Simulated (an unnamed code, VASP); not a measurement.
## K: VASP beside the unnamed code

Contents of POSCAR:

```
K
1.0
    3.9548282321      0.0000000000      0.0000000000
    0.0000000000      4.3104394900      0.0000000000
    0.0000000000      0.0000000000      4.4289765760
K
1
Direct
    0.0000000000      0.0000000000      0.0000000000
```

The input INCAR.step1:

```
PREC = Accurate
ENCUT = 520
ISMEAR = 0
SIGMA = 0.15
LREAL = F
LASPH = T
NELM = 80
NBANDS = 10
GGA = PE
ALGO = Normal
EDIFF = 1E-4
LWAVE = T
LCHARG = F
```

Contents of INCAR.step2:

```
PREC = Accurate
ENCUT = 520
EDIFF = 1E-7
ISMEAR = 0
SIGMA = 0.15
LREAL = F
LASPH = T
NELM = 80
ALGO = Normal
ISIF = 2
LWAVE = F
LCHARG = F
METAGGA = R2SCAN
LMIXTAU = T
NBANDS = 10
ISTART = 1
```

Contents of KPOINTS:

```
Automatic mesh
0
Gamma
  10 10 10
```

Input for the unnamed code:

```yaml
crystal:
  lattice:
    - [3.9548282321, 0.0, 0.0]
    - [0.0, 4.31043949, 0.0]
    - [0.0, 0.0, 4.428976576]
  atoms:
    - { symbol: K, position: [0.0, 0.0, 0.0] }
basis:
  ecutwfc: 500
kpoints:
  mp_grid: { grid: [10, 10, 10] }
hamiltonian:
  xc: r2scan
scf:
  occupations: { method: gaussian, width: 0.15 }
output:
  forces: true
  stress: true
  eigenvalues: true
```

Change from the starting cell: normal strain along x -0.0825, normal strain along z +0.0275.

Alike in both runs: task single point; functional r2SCAN; k mesh 10 × 10 × 10; occupations gaussian, width 0.15 eV; no spin polarisation.

```csv
,VASP,unnamed code
version,VASP 6.6.1,unnamed code
potentials or method,"VASP PAW PBE potentials, release 64 (K_sv)","scalar-relativistic, plane waves, PAW"
plane-wave cutoff (eV),520,500
valence electrons in the cell,9,9
```

```tsv
	VASP	unnamed code	unnamed code less VASP
gap on the k mesh at the Fermi level (eV)	none	none	-
pressure (GPa)	0.2	0.2	+0.02
traceless stress, the component that is largest in VASP (GPa)	0.80	0.80	-0.003
```

VASP's potentials were made for PBE, not for r2SCAN. A gap of «none» marks a metal or a gap that the smearing closes.

Run times:

|  | VASP | unnamed code |
| --- | --- | --- |
| wall time | not given | 4.7 s |
| run on | 1 core | 1 thread |
| processor | Intel Xeon Platinum 8488C (Sapphire Rapids) | AMD EPYC 9R45 (Zen 5) |
| launch command | `mpirun -np 1 vasp_std > vasp.out` | `dft run input.yaml --threads 1 --pin off --max-ram 2048MiB --backend cpu --events-out ev --progress --plain --runs-dir out` |

Each run was timed once on a shared host, so it is rough. A time includes anything else that the run computed. The unnamed code was a development build.
